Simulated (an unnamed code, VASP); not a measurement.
One calculation of TiC, two programs

```
CELL_PARAMETERS angstrom
0.00000 2.16572 2.16572
2.16572 0.00000 2.16572
2.16572 2.16572 0.00000
ATOMIC_POSITIONS crystal
Ti 0.00000 0.00000 0.00000
C 0.50000 0.50000 0.50000
```

Alike in both runs: task relaxation of cell and atoms; functional PBEsol; k mesh 11 × 11 × 11; occupations fermi-dirac, width 0.05 eV; no spin polarisation; Hubbard terms Ti d U = 3.0 eV.

```csv
,VASP,unnamed code
version,VASP 6.6.1,unnamed code
potentials or method,"VASP PAW PBE potentials, release 64 (Ti_sv, C_h)",unnamed-code PAW
plane-wave cutoff (eV),1300,420
valence electrons in the cell,16,16
```

The unnamed code gave:

```
relaxed volume (Å³/atom)                                                      : 10.08
relaxed length of the cell vector where the two differ most in proportion (Å) : 3.055
```

Question: Which values does VASP return?

Answer: Relaxed volume (Å³/atom): 10.24; relaxed length of the cell vector where the two differ most in proportion (Å): 3.071.

VASP's potentials were made for PBE, not for PBEsol. The programs project onto different local orbitals, so the same U acts differently, and such runs can settle in different states.

Noted on the unnamed code's run: the plane-wave basis is chosen anew once the cell has moved, so the energies of steps on either side of that aren't comparable.

How long it took:

|  | VASP | unnamed code |
| --- | --- | --- |
| wall time | not given | 3 s |
| run on | 1 core | 2 threads |
| processor | Intel Xeon Platinum 8259CL (Skylake/Cascade Lake) | Arm Neoverse V2 |
| launch command | `mpirun -np 1 vasp_std > vasp.out` | `dft run input.yaml --threads 2 --pin off --max-ram 5120MiB --backend cpu --events-out ev --progress --plain --runs-dir out` |

Each run was timed once on a host shared with other jobs, which can slow it. The unnamed code's time covers its whole relaxation, of 4 steps. The unnamed code was a development build. These times show the scale of the cost.
